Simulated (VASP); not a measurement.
Input of a VASP 6.6.1 run:

INCAR

```
PREC = Accurate ; ENCUT = 520
EDIFF = 1E-6 ; ISMEAR = 0
SIGMA = 0.1 ; LREAL = F
LASPH = T ; NELM = 80
ALGO = Normal ; ISIF = 2
LWAVE = F ; LCHARG = F
GGA = PE ; NBANDS = 22
```

The input KPOINTS:

```
regular mesh
0
Gamma
  6 6 6
```

File POSCAR:

```
LuH4
1.0
   -2.3824462865      2.3824462865      2.3824462865
    2.3824462865     -2.3824462865      2.3824462865
    2.3824462865      2.3824462865     -2.3824462865
Lu H
1 4
Direct
    0.0000000000      0.0000000000      0.0000000000
    0.4996108328      0.4996108328      0.4996108328
    0.0000000000      0.0000000000      0.5003891672
    0.0000000000      0.5003891672      0.0000000000
    0.5003891672      0.0000000000      0.0000000000
```

Potentials or basis: VASP PAW PBE potentials, release 64 (Lu, H).

Run with:

```sh
$ cat potpaw_PBE.64/Lu/POTCAR potpaw_PBE.64/H/POTCAR > POTCAR
$ mpirun -np 1 vasp_std > vasp.out
```

Question: Estimate the largest force.

Answer: 0.014 eV/Å.

Question: What does it give for the band gap on the k mesh?

Answer: Zero (an odd number of electrons rules out a gap without spin polarisation).

Forces on the atoms (eV/Å):
```
Lu   0.000  0.000  0.000
H    0.008  0.008  0.008
H   -0.008 -0.008  0.008
H   -0.008  0.008 -0.008
H    0.008 -0.008 -0.008
```

Caveat: spin-orbit coupling is left out, which moves the levels of the heavy elements; an odd number of electrons without spin polarisation forces a metal; a magnetic or distorted state may lie lower.

The PBE single point behind this (5 atoms in its input) needed 18 s of wall time on one MPI rank of Intel Xeon Platinum 8124M (Skylake/Cascade Lake). The host was shared with other jobs.
